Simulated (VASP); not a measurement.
Write the native input for VASP 6.6.1 that does the following.

```
Task                   : single point
Functional             : PBE
Potentials or basis    : VASP PAW PBE potentials, release 64 (Si, S)
Cutoff                 : 520 eV
k mesh                 : 18 × 18 × 18
Occupations            : gaussian, width 0.1 eV
Spin                   : no spin polarisation
Dipole correction      : no
Further INCAR settings : ALGO = Fast; EDIFF = 1e-06; NBANDS = 15
```

The structure of SiS2 lies in POSCAR:

```
SiS2
1.0
   -1.7876479002      1.7876479002      5.1462310055
    1.7876479002     -1.7876479002      5.1462310055
    1.7876479002      1.7876479002     -5.1462310055
Si S
1 2
Direct
    0.0000000000      0.0000000000      0.0000000000
    0.6021656942      0.6021656942      0.0000000000
    0.3978343058      0.3978343058      0.0000000000
```

The cell was built from a structure type or drawn by symmetry, and may not be a known phase.

One way to write it, as run:

INCAR

```
SYSTEM = SiS2
PREC = Accurate
ENCUT = 520
EDIFF = 1E-6
ISMEAR = 0
SIGMA = 0.1
LREAL = .False.
LASPH = .True.
NELM = 100
ALGO = Fast
ISIF = 2
LWAVE = .False.
LCHARG = .False.
GGA = PE
NBANDS = 15
```

KPOINTS

```
regular mesh
0
Gamma
  18 18 18
  0 0 0
```

Potentials or basis: VASP PAW PBE potentials, release 64 (Si, S).

The run is started by

```sh
$ cat potpaw_PBE.64/Si/POTCAR potpaw_PBE.64/S/POTCAR > POTCAR
$ mpirun -np 1 vasp_std > vasp.out
```

It gave:

```yaml
Pressure: -0.2 GPa
Largest_force: 0.110 eV/Å
```

Wall time 7.7 min on 1 thread of Intel(R) Xeon(R) 6975P-C (Granite Rapids), on a shared host, peak memory 0.6 GiB.
